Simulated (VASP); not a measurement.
Set up this calculation in VASP 6.6.1, as the native input.

* Task: relaxation of cell and atoms
* Functional: PBE
* Dispersion: D3(BJ)
* Potentials or basis: VASP PAW PBE potentials, release 64 (Co, Sn_d)
* Cutoff: 600 eV
* k mesh: 9 × 9 × 8
* Occupations: fermi-dirac, width 0.15 eV
* Spin: no spin polarisation
* Dipole correction: no
* Further INCAR settings: ALGO = Normal; EDIFF = 1e-07; IBRION = 2; EDIFFG = -0.001; NSW = 80; ISIF = 3

The structure of CoSn lies in POSCAR:

```
CoSn
1.0
    5.2407028605      0.0000000000      0.0000000000
   -2.6203514302      4.5385818109      0.0000000000
    0.0000000000      0.0000000000      4.1860752616
Co Sn
3 3
Direct
    0.0000000000      0.5000000000      0.0000000000
    0.5000000000      0.5000000000      0.0000000000
    0.5000000000      0.0000000000      0.0000000000
    0.6666666667      0.3333333333      0.5000000000
    0.3333333333      0.6666666667      0.5000000000
    0.0000000000      0.0000000000      0.0000000000
```

The input as run:

INCAR

```
PREC = Accurate
ENCUT = 600
EDIFF = 1E-7
ISMEAR = -1
SIGMA = 0.15
LREAL = F
LASPH = T
NELM = 100
ALGO = Normal
ISIF = 3
LWAVE = F
LCHARG = F
GGA = PE
IVDW = 12
IBRION = 2
NSW = 80
EDIFFG = -0.001
```

KPOINTS

```
Automatic mesh
0
Gamma
  9 9 8
```

Potentials or basis: VASP PAW PBE potentials, release 64 (Co, Sn_d).

Launch:

```sh
$ cat potpaw_PBE.64/Co/POTCAR potpaw_PBE.64/Sn_d/POTCAR > POTCAR
$ mpirun -np 1 vasp_std > vasp.out
```

It gave:

```json
{"Relaxed volume": "16.63 Å³/atom", "Relaxed cell": "a = 5.232 Å, b = 5.232 Å, c = 4.208 Å, α = 90.00°, β = 90.00°, γ = 120.00°", "Space group after relaxing (to 0.1 Å)": "P6/mmm (No. 191)", "Energy gained by relaxing": "0.3 meV/atom", "Ionic steps": "7", "Pressure after relaxing": "0.0 GPa", "Band gap on the k mesh": "zero (an odd number of electrons rules out a gap without spin polarisation)", "Dispersion energy per atom": "-0.433 eV"}
```

Caveat: spin-orbit coupling is left out, which moves the levels of the heavy elements; the run has no spin polarisation.

It took 12 min on 1 thread of Intel(R) Xeon(R) 6975P-C (Granite Rapids), with other jobs on the host, peak memory 0.42 GiB.
